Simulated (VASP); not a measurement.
Here is a VASP 6.6.1 calculation.

Contents of INCAR:

```
PREC     = Accurate       # precision mode
ENCUT    = 600            # plane-wave cutoff, eV
EDIFF    = 1E-6           # SCF threshold, eV
ISMEAR   = 1              # smearing method
SIGMA    = 0.1            # smearing width, eV
LREAL    = F              # projectors in reciprocal space
LASPH    = T              # aspherical terms in the spheres
NELM     = 120            # most SCF steps
ALGO     = Normal         # electronic algorithm
ISIF     = 2              # what is computed and relaxed
LWAVE    = F              # write WAVECAR
LCHARG   = F              # write CHGCAR
GGA      = PE             # functional
NBANDS   = 11             # bands
GGA_COMPAT= F
```

The input KPOINTS:

```
regular mesh
0
Gamma
  9 9 7
```

File POSCAR:

```
MgB2
1.0
    3.0769215434      0.0000000000      0.0000000000
   -1.5384607717      2.6646922220      0.0000000000
    0.0000000000      0.0000000000      3.5415235558
Mg B
1 2
Direct
    0.0000000000      0.0000000000      0.0000000000
    0.3333333333      0.6666666667      0.5000000000
    0.6666666667      0.3333333333      0.5000000000
```

Potentials or basis: VASP PAW PBE potentials, release 64 (Mg, B).

Launch:

```sh
$ cat potpaw_PBE.64/Mg/POTCAR potpaw_PBE.64/B/POTCAR > POTCAR
$ mpirun -np 1 vasp_std > vasp.out
```

Question: Predict the band gap on the k mesh.

Answer: Zero (bands 4 and 5 overlap by 3.61 eV).

Question: What does it give for the pressure?

Answer: -0.9 GPa.

Stress tensor (GPa, compression positive):
```
-0.87  0.00  0.00
 0.00 -0.87  0.00
 0.00  0.00 -0.99
```

The PBE single point behind this (3 atoms in its input) took 20 s of wall time on one MPI rank of AMD EPYC (Zen 3). The host was shared with other jobs.
